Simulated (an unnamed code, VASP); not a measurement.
One calculation of MgHgO2, two programs

POSCAR

```
MgHgO2
1.0
    3.4213948497      0.0000000000      0.0000000000
    0.0000000000      3.4213948497      0.0000000000
    0.0000000000      0.0000000000      5.0893966210
Mg O Hg
1 2 1
Direct
    0.0000000000      0.0000000000      0.0000000000
    0.0000000000      0.5000000000      0.2023172468
    0.5000000000      0.0000000000      0.7976827532
    0.5000000000      0.5000000000      0.5000000000
```

The input INCAR.step1:

```
SYSTEM = MgHgO2
PREC = Accurate
ENCUT = 520
ISMEAR = -1
SIGMA = 0.02
LREAL = .FALSE.
LASPH = .TRUE.
NELM = 60
NBANDS = 21
GGA = PE
ALGO = Normal
EDIFF = 1E-4
LWAVE = .TRUE.
LCHARG = .FALSE.
```

The input INCAR.step2:

```
SYSTEM = MgHgO2
PREC = Accurate
ENCUT = 520
EDIFF = 1E-6
ISMEAR = -1
SIGMA = 0.02
LREAL = .FALSE.
LASPH = .TRUE.
NELM = 60
ALGO = Normal
ISIF = 2
LWAVE = .FALSE.
LCHARG = .FALSE.
METAGGA = R2SCAN
LMIXTAU = .TRUE.
NBANDS = 21
ISTART = 1
```

File KPOINTS:

```
Automatic mesh
0
G
  6 6 4
  0 0 0
```

Input for the unnamed code:

```yaml
crystal:
  lattice:
    - [3.4213948497, 0.0, 0.0]
    - [0.0, 3.4213948497, 0.0]
    - [0.0, 0.0, 5.089396621]
  atoms:
    - { symbol: Mg, position: [0.0, 0.0, 0.0] }
    - { symbol: O, position: [0.0, 0.5, 0.2023172468] }
    - { symbol: Hg, position: [0.5, 0.5, 0.5] }
    - { symbol: O, position: [0.5, 0.0, 0.7976827532] }
kpoints:
  mp_grid: { grid: [6, 6, 4] }
hamiltonian:
  xc: r2scan
scf:
  occupations: { method: fermi_dirac, width: 0.02 }
  n_extra_bands: 5
output:
  forces: true
  stress: true
  eigenvalues: true
```

Alike in both runs: task single point; functional r2SCAN; k mesh 6 × 6 × 4; occupations fermi-dirac, width 0.02 eV; no spin polarisation.

|  | VASP | unnamed code |
| --- | --- | --- |
| version | VASP 6.6.1 | unnamed code |
| potentials or method | VASP PAW PBE potentials, release 64 (Mg, O, Hg) | plane waves, PAW |
| plane-wave cutoff (eV) | 520 | 500 |
| valence electrons in the cell | 26 | 42 |

VASP gave:

| Property | Result |
| --- | --- |
| pressure (GPa) | -2.6 |
| rms of the force components (eV/Å) | 0.037 |

Task: What did the unnamed code give for the same quantities?

Result: Pressure (GPa): -3.1; rms of the force components (eV/Å): 0.020.

VASP's potentials were made for PBE, not for r2SCAN. VASP's potentials hold 26 valence electrons a cell and the unnamed code's 42, so a difference there can come from the potentials and not from the codes.

Neither program's run includes spin-orbit coupling.

How long it took:

|  | unnamed code | VASP |
| --- | --- | --- |
| wall time | 5.7 s | not given |
| run on | 2 threads | 1 core |
| processor | Arm Neoverse V1 | Intel Xeon Platinum 8259CL (Skylake/Cascade Lake) |
| launch command | `dft run input.yaml --threads 2 --pin off --max-ram 2764MiB --backend cpu --events-out ev --progress --plain --runs-dir out` | `mpirun -np 1 vasp_std > vasp.out` |

Each time is that of a single run on a host shared with other jobs, which can slow it. A run may also have computed things that aren't shown. The unnamed code was a development build. These times show the scale of the cost.
